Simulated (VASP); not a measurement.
# Sb (R-3m) in VASP: relaxation of cell and atoms with PBE

Aim: the relaxation of cell and atoms of Sb with PBE.

Program: VASP 6.6.1. These are calculated values, not measurements. Logs are shortened: lines on timing, memory, paths and dates and some standing lists are left out, and cuts for length are marked.

**1. The cell of the first run**

It takes space group R-3m (No. 166, trigonal). Conventional cell: a = 3.739 Å, b = 3.739 Å, c = 9.908 Å, α = 90.00°, β = 90.00°, γ = 120.00°. Within 3.3 Å of Sb (site symmetry 3m) lie 6 Sb at 2.52 to 2.95 Å.

**2. Relaxation of cell and atoms, PBE, target pressure 49 GPa, at which the enthalpy is minimised**

File INCAR:

```
SYSTEM = Sb
ALGO = Normal
EDIFF = 1E-6
EDIFFG = -0.005
ENCUT = 600
GGA = PE
IBRION = 2
ISIF = 3
ISMEAR = -1
LASPH = .True.
LCHARG = .False.
LREAL = .False.
LWAVE = .False.
NELM = 100
NSW = 60
PREC = Accurate
PSTRESS = 490.0
SIGMA = 0.08
```

File KPOINTS:

```
k-points
0
Gamma
  12 12 12
  0 0 0
```

File POSCAR:

```
Sb
1.0
    1.8694337216     -1.0793180624      3.3026662414
    0.0000000000      2.1586361247      3.3026662414
   -1.8694337216     -1.0793180624      3.3026662414
Sb
2
Direct
    0.2320000000      0.2320000000      0.2320000000
   -0.2320000000     -0.2320000000     -0.2320000000
```

Potentials or basis: VASP PAW PBE potentials, release 64 (Sb).

Run with:

```sh
$ cat potpaw_PBE.64/Sb/POTCAR > POTCAR
$ mpirun -np 1 vasp_std > vasp.out
```

OUTCAR:

```text
SYSTEM = Sb
   EDIFF = 1E-6
   EDIFFG = -0.005
   ENCUT = 600
   GGA = PE
   IBRION = 2
   ISIF = 3
   ISMEAR = -1
   LASPH = .True.
   LREAL = .False.
   NELM = 100
   NSW = 60
   PREC = Accurate
   PSTRESS = 490.0

 ion  position               nearest neighbor table
   1  0.232  0.232  0.232-   2 2.52   2 2.52   2 2.52   2 2.95   2 2.95   2 2.95
   2  0.768  0.768  0.768-   1 2.52   1 2.52   1 2.52   1 2.95   1 2.95   1 2.95

  LATTYP: Found a trigonal (rhomboedric) cell.
 ALAT       =     3.9455435900
 COS(alpha) =     0.5510102270

  Lattice vectors:

 A1 = (   1.8694337216,  -1.0793180624,   3.3026662414)
 A2 = (   0.0000000000,   2.1586361247,   3.3026662414)
 A3 = (  -1.8694337216,  -1.0793180624,   3.3026662414)

Analysis of symmetry for initial positions (statically):
=====================================================================
 Subroutine PRICEL returns:
 Original cell was already a primitive cell.

 Routine SETGRP: Setting up the symmetry group for a
 trigonal (rhombohedral) supercell.

 Subroutine GETGRP returns: Found 12 space group operations
 (whereof 12 operations were pure point group operations)
 out of a pool of 12 trial point group operations.

The static configuration has the point symmetry D_3d.

Analysis of symmetry for dynamics (positions and initial velocities):
=====================================================================
 Subroutine PRICEL returns:
 Original cell was already a primitive cell.

 Routine SETGRP: Setting up the symmetry group for a
 trigonal (rhombohedral) supercell.

 Subroutine GETGRP returns: Found 12 space group operations
 (whereof 12 operations were pure point group operations)
 out of a pool of 12 trial point group operations.

The dynamic configuration has the point symmetry D_3d.

 Subroutine INISYM returns: Found 12 space group operations
 (whereof 12 operations are pure point group operations),
 and found     1 'primitive' translations

----------------------------------------------------------------------------------------

                                     Primitive cell

  volume of cell :      39.9830

  direct lattice vectors                    reciprocal lattice vectors
     1.869433722 -1.079318062  3.302666241     0.267460672 -0.154418491  0.100928556
     0.000000000  2.158636125  3.302666241     0.000000000  0.308836982  0.100928556
    -1.869433722 -1.079318062  3.302666241    -0.267460672 -0.154418491  0.100928556

  length of vectors
     3.945543590  3.945543590  3.945543590     0.324910534  0.324910534  0.324910534
[... 99 lines left out ...]
   IMIX   =      4    mixing-type and parameters
     AMIX     =   0.40;   BMIX     =  1.00
     AMIX_MAG =   1.60;   BMIX_MAG =  1.00
  volume/ion in A,a.u.               =      19.99       134.91
  Fermi-wavevector in a.u.,A,eV,Ry     =   1.031454  1.949165 14.475190  1.063896
  Thomas-Fermi vector in A             =   2.165602
   LORBIT       =      0    0 simple, 1 ext, 2 COOP (PROOUT), +10 PAW based schemes
   GGA     = PE    functional components
   LHFCALC =     F    Hartree Fock is set to
   AEXX    =    0.0000 exact exchange contribution
   IVDW    =     0    specifies the selected vdW correction
   LEPSILON=     F    determine dielectric tensor
   LRPA    =     F    only Hartree local field effects (RPA)
 conjugate gradient relaxation of ions
 non-spin polarized calculation
  energy-cutoff  :      600.00
  volume of cell :       39.98
 maximum number of plane-waves:      1370
   NGX = 15   NGY = 15   NGZ = 15

--------------------------------------- Ionic step        1  -------------------------------------------

 number of electron      10.0000000 magnetization

 number of electron       9.9999999 magnetization

 Free energy of the ion-electron system (eV)
  ---------------------------------------------------
  ext. energy  EPLUGINS =         0.00000000
  ---------------------------------------------------
  free energy    TOTEN  =        -4.92871899 eV

  energy without entropy =       -4.91832466  energy(sigma->0) =       -4.92352183

------------------------ aborting loop because EDIFF is reached ----------------------------------------

  FORCE on cell =-STRESS in cart. coord.  units (eV):
  Direction    XX          YY          ZZ          XY          YZ          ZX
  --------------------------------------------------------------------------------------
  -------------------------------------------------------------------------------------
  Total       18.0399642     18.0399642     15.1215697      0.0000000     -0.0000000      0.0000000
  in kB      722.8876375    722.8876375    605.9433198      0.0000000     -0.0000000      0.0000000
  external PRESSURE =     193.9061983 kB  Pullay stress =     490.0000000 kB
[... 25 lines left out ...]
--------------------------------------- Ionic step        2  -------------------------------------------

 number of electron       9.9999999 magnetization

 E-fermi :   8.0821     XC(G=0):  -9.9247

 val. band max:        8.0772497965   @ k =   0.4167   0.1667   0.1667
 cond. band min:       8.0843622409   @ k =   0.4167   0.0833   0.0833
 fundamental gap:      0.0071124444
 Fermi energy:         8.0820578545

 k-point     1 :       0.0000    0.0000    0.0000
  band No.  band energies     occupation
      1      -4.9043      2.00000
      2       3.9683      2.00000
      3       6.1892      2.00000
      4       6.3461      2.00000
      5       6.3461      2.00000
      6      11.4360      0.00000
      7      11.4596      0.00000
      8      11.4596      0.00000
      9      12.8709      0.00000
[... 347 lines left out ...]
  energy  without entropy=       -6.7730797238  energy(sigma->0) =       -6.77966681

  enthalpy is  TOTEN    =         6.7759666061 eV   P V=       13.5622205102

[... ionic steps 4 to 52 ...]

--------------------------------------- Ionic step       53  -------------------------------------------

 number of electron       9.9999998 magnetization

------------------------ aborting loop because EDIFF is reached ----------------------------------------
[... 71 lines left out ...]
--------------------------------------- Ionic step       55  -------------------------------------------

 number of electron       9.9999999 magnetization

 Free energy of the ion-electron system (eV)
  ---------------------------------------------------
  ext. energy  EPLUGINS =         0.00000000
  ---------------------------------------------------
  free energy    TOTEN  =        -5.84554963 eV

  energy without entropy =       -5.82472894  energy(sigma->0) =       -5.83513929

 E-fermi :  13.8034     XC(G=0): -11.8004

 val. band max:       13.7762797627   @ k =   0.5000   0.5000   0.4167
 cond. band min:      13.8107202246   @ k =  -0.4167  -0.4167   0.0833
 fundamental gap:      0.0344404618
 Fermi energy:        13.8033690469

 k-point     1 :       0.0000    0.0000    0.0000
  band No.  band energies     occupation
      1      -2.4152      2.00000
      2       3.6285      2.00000
      3       5.3965      2.00000
      4      19.1932      0.00000
      5      19.1932      0.00000
      6      21.9046      0.00000
      7      21.9046      0.00000
      8      22.0393      0.00000
      9      23.0845      0.00000
[... 309 lines left out ...]
  energy  without entropy=       -5.8247289398  energy(sigma->0) =       -5.83513929

  enthalpy is  TOTEN    =         5.8535390687 eV   P V=       11.6990887001

 reached required accuracy - stopping structural energy minimisation
```

OSZICAR:

```text
N       E                     dE             d eps       ncg     rms          rms(c)
DAV:   1     0.512331173151E+02    0.51233E+02   -0.43393E+03  3402   0.103E+03
DAV:   2    -0.301093322112E+01   -0.54244E+02   -0.53304E+02  4591   0.150E+02
DAV:   3    -0.500492013627E+01   -0.19940E+01   -0.19276E+01  4388   0.327E+01
[... 358 lines left out ...]
DAV:   1    -0.584253660993E+01    0.26256E-03   -0.22381E-06  3241   0.995E-03    0.689E-04
DAV:   2    -0.584253663108E+01   -0.21143E-07   -0.99635E-08  1772   0.285E-03
  54 F= 0.58535432E+01 E0= 0.58639511E+01  d E =-.143345E-03
       N       E                     dE             d eps       ncg     rms          rms(c)
DAV:   1    -0.584555048769E+01   -0.30139E-02   -0.60747E-05  4346   0.500E-02    0.609E-03
DAV:   2    -0.584554963147E+01    0.85622E-06   -0.16570E-06  2742   0.107E-02
  55 F= 0.58535391E+01 E0= 0.58639494E+01  d E =-.412082E-05
```

Wall time 16 min (1 thread of Intel Xeon Platinum 8488C (Sapphire Rapids), shared host); peak memory 0.27 GiB.

Results:

```yaml
Free_energy: -5.8455 eV
Relaxed_volume: 19.13 Å³/atom
Relaxed_cell: a = 5.187 Å, b = 5.187 Å, c = 5.187 Å, α = 33.69°, β = 33.69°, γ = 33.69°
Space_group_after_relaxing_to_0.1_Å: Fm-3m (No. 225)
Energy_change_on_relaxing_the_run_minimises_the_enthalpy: -458.4 meV/atom
Ionic_steps: 55
Pressure_after_relaxing: 49.0 GPa
Largest_force_after_relaxing: 0.003 eV/Å
Band_gap_on_the_k_mesh: zero (bands 5 and 6 overlap by 9.96 eV)
```

Forces in eV/Å, atoms in the order of the input:
```
Sb   0.000  0.000  0.003
Sb   0.000  0.000 -0.003
```

The path:
```
step  energy change (eV)  largest force (eV/Å)  pressure (GPa)  volume (Å³)
   1              0.0000                4.5316           68.39        39.98
   3             -1.8575                1.4863           36.99        44.35
   5             -0.7997                0.0210           57.74        40.04
   7             -1.4979                0.4216           44.14        42.28
   9             -1.2576                0.0339           48.81        41.42
  11             -1.2335                0.0145           49.28        41.34
  13             -1.2604                0.0875           48.75        41.42
  15             -1.2567                0.1076           48.81        41.41
  17             -1.2364                0.1989           49.04        41.33
  19             -1.0837                0.6132           50.32        40.78
  21              0.5912                3.7213           78.36        35.36
  23              0.5913                3.7210           78.36        35.36
  25              0.5916                3.7199           78.37        35.36
  27              0.5928                3.7171           78.42        35.36
  29              0.5999                3.7232           78.65        35.34
  31              0.5956                3.7177           78.53        35.35
  33              0.5920                3.7128           78.46        35.35
  35              0.5777                3.6930           78.18        35.38
  37              0.5209                3.6152           77.07        35.48
  39              0.3017                3.3191           72.79        35.88
  41             -0.4590                2.2986           57.72        37.50
  43             -1.0826                1.4833           44.89        39.26
  45             -1.0274                1.2682           46.24        38.93
  47             -0.6485                0.0179           54.73        37.42
  49             -0.8706                0.1103           49.98        38.11
  51             -0.9260                0.0346           48.78        38.28
  53             -0.9141                0.0009           49.06        38.24
  55             -0.9168                0.0031           49.01        38.25
```

Final structure:
```
Sb
1.0
     1.50302   -0.86777    4.88818
     0.00000    1.73554    4.88818
    -1.50302   -0.86777    4.88818
Sb
2
Direct
  0.24999 0.24999 0.24999
  0.75001 0.75001 0.75001
```

Levels at points of the mesh, in eV from the Fermi level:
| k point | band 2 | band 3 | band 4 | band 5 | band 6 | band 7 | band 8 | band 9 |
| --- | --- | --- | --- | --- | --- | --- | --- | --- |
| (0.00, 0.00, 0.00) | -10.17 | -8.41 | 5.39 | 5.39 | 8.10 | 8.10 | 8.24 | 9.28 |
| (0.50, 0.00, 0.00) | -10.16 | -5.29 | -5.28 | -0.84 | -0.84 | 2.13 | 2.13 | 5.70 |
| (0.50, 0.50, 0.00) | -8.42 | -7.47 | -7.12 | 0.29 | 0.39 | 4.46 | 4.72 | 5.46 |
| (0.50, 0.50, 0.50) | -14.53 | -0.72 | -0.72 | 6.34 | 6.34 | 6.34 | 6.34 | 9.20 |

Caveat: the cell is relaxed towards a set pressure, so the run minimises the enthalpy, not the energy; a cell axis changed by over 15 % at a fixed basis, so the end point is rough; spin-orbit coupling is left out, which moves the levels of the heavy elements.

The gap in the log of VASP goes by the Fermi energy; the results here count the filled bands.